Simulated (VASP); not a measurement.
Input of a VASP 6.6.1 run:

INCAR

```
PREC = Accurate ; ENCUT = 600
EDIFF = 1E-8 ; ISMEAR = 0
SIGMA = 0.01 ; LREAL = False
LASPH = True ; NELM = 80
ALGO = Normal ; ISIF = 3
LWAVE = False ; LCHARG = True
GGA = PS ; NBANDS = 16
IBRION = 6 ; NFREE = 2
POTIM = 0.015 ; NSW = 1
```

KPOINTS

```
regular mesh
0
Gamma
  6 6 6
```

POSCAR

```
CuI
1.0
    0.0000000000      2.8659756156      2.8659756156
    2.8659756156      0.0000000000      2.8659756156
    2.8659756156      2.8659756156      0.0000000000
Cu I
1 1
Direct
    0.7500000000      0.7500000000      0.7500000000
    0.0000000000      0.0000000000      0.0000000000
```

Potentials or basis: VASP PAW PBE potentials, release 64 (Cu, I).

Launch:

```sh
$ cat potpaw_PBE.64/Cu/POTCAR potpaw_PBE.64/I/POTCAR > POTCAR
$ mpirun -np 1 vasp_std > vasp.out
```

Estimate the elastic constants C11, C12, C44.

93, 78, 21 GPa.

Estimate the Voigt bulk modulus.

83 GPa.

Estimate the highest phonon frequency at Γ, LO-TO splitting left out.

188 cm⁻¹.

Elastic tensor in Voigt notation (GPa, in the Cartesian axes of the cell as first typed):
```
93 78 78  0  0  0
78 93 78  0  0  0
78 78 93  0  0  0
 0  0  0 21  0  0
 0  0  0  0 21  0
 0  0  0  0  0 21
```

On the elastic constants: the cell is under a pressure of 7.1 GPa, the mean of the first three numbers on the first "in kB" line of OUTCAR. VASP's IBRION = 6 tables leave the pressure out of the nine constants of the upper-left block (C11, C12, …, C33). This is a convention, and it matters only for a stressed cell: the moduli and the test of stability need the slopes of stress against strain, which include it. So 7.1 GPa was added to those nine, and the others, such as C44, are unchanged. That makes C11 93 GPa in place of 86, and the Voigt bulk modulus 83 GPa in place of 76.

Caveat: the cell is under stress, which shifts elastic constants; the PAW data sets were made with another functional, which shifts forces and pressure a little.

Cost: the PBEsol elastic-constant run behind this (2 atoms in its input) needed 5.2 min of wall time on one MPI rank of AMD EPYC 9R45 (Zen 5). The host was shared with other jobs, which can slow a run.
